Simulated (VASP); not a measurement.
# Al2SiF2 (P6_3/mmc) in VASP: a series of runs, part 2 of 2

VASP 6.6.1.

**3. Relaxation of cell and atoms, PBE**

This run uses another cell than the first one, of 14.00 Å³/atom.

Input file INCAR:

```
  ALGO = Normal
  EDIFF = 1E-7
  EDIFFG = -0.08
  ENCUT = 600
  GGA = PE
  GGA_COMPAT = False
  IBRION = 2
  ISIF = 3
  ISMEAR = 0
  LASPH = True
  LCHARG = False
  LREAL = False
  LWAVE = False
  NELM = 120
  NELMIN = 4
  NSW = 36
  PREC = Accurate
  SIGMA = 0.15
```

Input file KPOINTS:

```
k-points
0
Gamma
  4 4 1
```

Input file POSCAR:

```
Al2SiF2
1.0
    3.5000000000      0.0000000000      0.0000000000
   -1.7500000000      3.0310889100      0.0000000000
    0.0000000000      0.0000000000     13.2000000000
Al Si F
4 2 4
Direct
    0.0000000000      0.0000000000      0.3700000000
    0.0000000000      0.0000000000      0.1300000000
    0.0000000000      0.0000000000      0.8700000000
    0.0000000000      0.0000000000      0.6300000000
    0.3333333300      0.6666666700      0.2500000000
    0.6666666700      0.3333333300      0.7500000000
    0.6666666700      0.3333333300      0.4330000000
    0.6666666700      0.3333333300      0.0670000000
    0.3333333300      0.6666666700      0.9330000000
    0.3333333300      0.6666666700      0.5670000000
```

Potentials or basis: VASP PAW PBE potentials, release 64 (Al, Si, F).

Command:

```sh
$ cat potpaw_PBE.64/Al/POTCAR potpaw_PBE.64/Si/POTCAR potpaw_PBE.64/F/POTCAR > POTCAR
$ mpirun -np 1 vasp_std > vasp.out
```

OUTCAR:

```text
EDIFF = 1E-7
   EDIFFG = -0.08
   ENCUT = 600
   GGA = PE
   IBRION = 2
   ISIF = 3
   ISMEAR = 0
   LASPH = True
   LREAL = False
   NELM = 120
   NELMIN = 4
   NSW = 36
   PREC = Accurate

 ion  position               nearest neighbor table
   1  0.000  0.000  0.370-   7 2.19   7 2.19   7 2.19   5 2.57   5 2.57   5 2.57   2 3.17
   2  0.000  0.000  0.130-   8 2.19   8 2.19   8 2.19   5 2.57   5 2.57   5 2.57   1 3.17
   3  0.000  0.000  0.870-   9 2.19   9 2.19   9 2.19   6 2.57   6 2.57   6 2.57   4 3.17
   4  0.000  0.000  0.630-  10 2.19  10 2.19  10 2.19   6 2.57   6 2.57   6 2.57   3 3.17
   5  0.333  0.667  0.250-   1 2.57   2 2.57   1 2.57   2 2.57   1 2.57   2 2.57
   6  0.667  0.333  0.750-   3 2.57   4 2.57   3 2.57   4 2.57   3 2.57   4 2.57
   7  0.667  0.333  0.433-   1 2.19   1 2.19   1 2.19
   8  0.667  0.333  0.067-   2 2.19   2 2.19   2 2.19
   9  0.333  0.667  0.933-   3 2.19   3 2.19   3 2.19
  10  0.333  0.667  0.567-   4 2.19   4 2.19   4 2.19

  LATTYP: Found a hexagonal cell.
 ALAT       =     3.5000000000
 C/A-ratio  =     3.7714285714

  Lattice vectors:

 A1 = (   3.5000000000,   0.0000000000,   0.0000000000)
 A2 = (  -1.7500000000,   3.0310889100,   0.0000000000)
 A3 = (   0.0000000000,   0.0000000000,  13.2000000000)

Analysis of symmetry for initial positions (statically):
=====================================================================
 Subroutine PRICEL returns:
 Original cell was already a primitive cell.

[... 294 lines left out ...]
  free  energy   TOTEN  =       -45.1679265703 eV

  energy  without entropy=      -45.0902925339  energy(sigma->0) =      -45.12910955

[... ionic steps 4 to 13 ...]

--------------------------------------- Ionic step       14  -------------------------------------------

 number of electron      48.0000061 magnetization

------------------------ aborting loop because EDIFF is reached ----------------------------------------
[... 39 lines left out ...]
--------------------------------------- Ionic step       15  -------------------------------------------

 number of electron      48.0000047 magnetization

 E-fermi :   7.1085     XC(G=0):  -9.9963

 val. band max:        6.7616409836   @ k =   0.2500  -0.0000   0.0000
 cond. band min:       7.1260947590   @ k =   0.0000   0.0000   0.0000
 fundamental gap:      0.3644537754
 Fermi energy:         7.1085013647

 k-point     1 :       0.0000    0.0000    0.0000
  band No.  band energies     occupation
      1     -19.3975      2.00000
      2     -19.3971      2.00000
      3     -19.2364      2.00000
      4     -19.2355      2.00000
      5      -5.1625      2.00000
      6      -5.1346      2.00000
[... 164 lines left out ...]
--------------------------------------- Ionic step       16  -------------------------------------------

 number of electron      48.0000018 magnetization

 Free energy of the ion-electron system (eV)
  ---------------------------------------------------
  ext. energy  EPLUGINS =         0.00000000
  ---------------------------------------------------
  free energy    TOTEN  =       -45.98848849 eV

  energy without entropy =      -45.94826728  energy(sigma->0) =      -45.96837788

 E-fermi :   7.1557     XC(G=0): -10.0076

 val. band max:        6.8127015989   @ k =   0.2500  -0.0000   0.0000
 cond. band min:       7.2057968514   @ k =   0.0000   0.0000   0.0000
 fundamental gap:      0.3930952525
 Fermi energy:         7.1557152109

 k-point     1 :       0.0000    0.0000    0.0000
  band No.  band energies     occupation
      1     -19.3521      2.00000
      2     -19.3518      2.00000
      3     -19.1971      2.00000
      4     -19.1961      2.00000
      5      -5.2097      2.00000
      6      -5.1829      2.00000
[... 158 lines left out ...]
  FREE ENERGIE OF THE ION-ELECTRON SYSTEM (eV)
  ---------------------------------------------------
  free  energy   TOTEN  =       -45.9884884871 eV

  energy  without entropy=      -45.9482672807  energy(sigma->0) =      -45.96837788

 reached required accuracy - stopping structural energy minimisation
```

OSZICAR:

```text
N       E                     dE             d eps       ncg     rms          rms(c)
DAV:   1     0.265177848126E+03    0.26518E+03   -0.24888E+04   240   0.160E+03
DAV:   2    -0.254750464259E+02   -0.29065E+03   -0.27964E+03   302   0.290E+02
DAV:   3    -0.469259523882E+02   -0.21451E+02   -0.20958E+02   276   0.828E+01
[... 189 lines left out ...]
DAV:   5    -0.459884837423E+02    0.13337E-03   -0.46677E-04   286   0.166E-01    0.110E-02
DAV:   6    -0.459884877429E+02   -0.40006E-05   -0.44356E-05   258   0.368E-02    0.810E-03
DAV:   7    -0.459884882978E+02   -0.55497E-06   -0.33044E-06   266   0.110E-02    0.166E-03
DAV:   8    -0.459884884554E+02   -0.15759E-06   -0.21773E-07   170   0.290E-03    0.155E-03
DAV:   9    -0.459884884871E+02   -0.31649E-07   -0.46978E-08   120   0.154E-03
  16 F= -.45988488E+02 E0= -.45968378E+02  d E =-.636016E-02
```

It took 5.2 min on 1 thread of Intel Xeon 8481C, shared host; peak memory 0.29 GiB.

Results:

* Free energy: -45.9885 eV
* Relaxed volume: 13.73 Å³/atom
* Relaxed cell: a = 3.056 Å, b = 3.056 Å, c = 16.969 Å, α = 90.00°, β = 90.00°, γ = 120.00°
* Space group after relaxing (to 0.1 Å): P6_3/mmc (No. 194)
* Energy gained by relaxing: 214.5 meV/atom
* Ionic steps: 16
* Pressure after relaxing: -0.1 GPa
* Largest force after relaxing: 0.047 eV/Å
* Band gap on the k mesh: zero (bands 24 and 25 overlap by 0.92 eV)

Forces in eV/Å, atoms in the order of the input:
```
Al   0.000  0.000 -0.047
Al   0.000  0.000  0.047
Al   0.000  0.000 -0.047
Al   0.000  0.000  0.047
Si   0.000  0.000  0.000
Si   0.000  0.000  0.000
F    0.000  0.000 -0.009
F    0.000  0.000  0.009
F    0.000  0.000 -0.009
F    0.000  0.000  0.009
```

Stress tensor (GPa, compression positive):
```
-0.09  0.00  0.00
 0.00 -0.09  0.00
 0.00  0.00 -0.21
```

The path:
| step | energy change (eV) | largest force (eV/Å) | pressure (GPa) | volume (Å³) |
| --- | --- | --- | --- | --- |
| 1 | 0.0000 | 0.2736 | 1.26 | 140.04 |
| 2 | -0.3955 | 0.1660 | -0.28 | 142.13 |
| 3 | -1.3245 | 0.5704 | -4.88 | 146.97 |
| 4 | -1.6898 | 0.4669 | -2.40 | 140.57 |
| 5 | -1.9445 | 0.5880 | 4.40 | 127.84 |
| 6 | -1.9767 | 0.4684 | 2.17 | 131.59 |
| 7 | -1.9790 | 0.4981 | 2.74 | 130.55 |
| 8 | -2.0278 | 0.3717 | 0.39 | 131.77 |
| 9 | -2.0341 | 0.2715 | 0.98 | 131.49 |
| 10 | -2.0722 | 0.2997 | 0.31 | 133.13 |
| 11 | -2.0905 | 0.3454 | -0.55 | 135.55 |
| 12 | -2.1159 | 0.1673 | -0.12 | 136.00 |
| 13 | -2.1266 | 0.0855 | 0.43 | 136.55 |
| 14 | -2.1380 | 0.1300 | -0.36 | 137.64 |
| 15 | -2.1387 | 0.1436 | -0.59 | 137.98 |
| 16 | -2.1451 | 0.0474 | -0.13 | 137.28 |

Final structure:
```
CELL_PARAMETERS angstrom
3.05649 0.00000 0.00000
-1.52824 2.64699 0.00000
0.00000 0.00000 16.96857
ATOMIC_POSITIONS crystal
Al 0.00000 0.00000 0.36196
Al 0.00000 0.00000 0.13804
Al 0.00000 0.00000 0.86196
Al 0.00000 0.00000 0.63804
Si 0.33333 0.66667 0.25000
Si 0.66667 0.33333 0.75000
F 0.66667 0.33333 0.42977
F 0.66667 0.33333 0.07023
F 0.33333 0.66667 0.92977
F 0.33333 0.66667 0.57023
```

Levels at points of the mesh, in eV from the Fermi level:
| k point | band 20 | band 21 | band 22 | band 23 | band 24 | band 25 | band 26 | band 27 | band 28 | band 29 |
| --- | --- | --- | --- | --- | --- | --- | --- | --- | --- | --- |
| (0.00, 0.00, 0.00) | -5.62 | -2.47 | -1.68 | 0.05 | 1.02 | 3.60 | 4.64 | 5.02 | 5.02 | 5.02 |
| (0.50, 0.00, 0.00) | -5.73 | -3.65 | -3.57 | -1.66 | -1.52 | 1.72 | 1.73 | 1.83 | 1.88 | 2.63 |

Caveat: the k points lie up to 0.59 Å⁻¹ apart in the final cell, too coarse for converged energies and pressures of a metal; a cell axis changed by over 15 % at a fixed basis, so the end point is rough; the relaxation stopped at a loose force limit of 0.08 eV/Å, so its end isn't a converged minimum.

The gap in the log of VASP goes by the Fermi energy; the results here count the filled bands.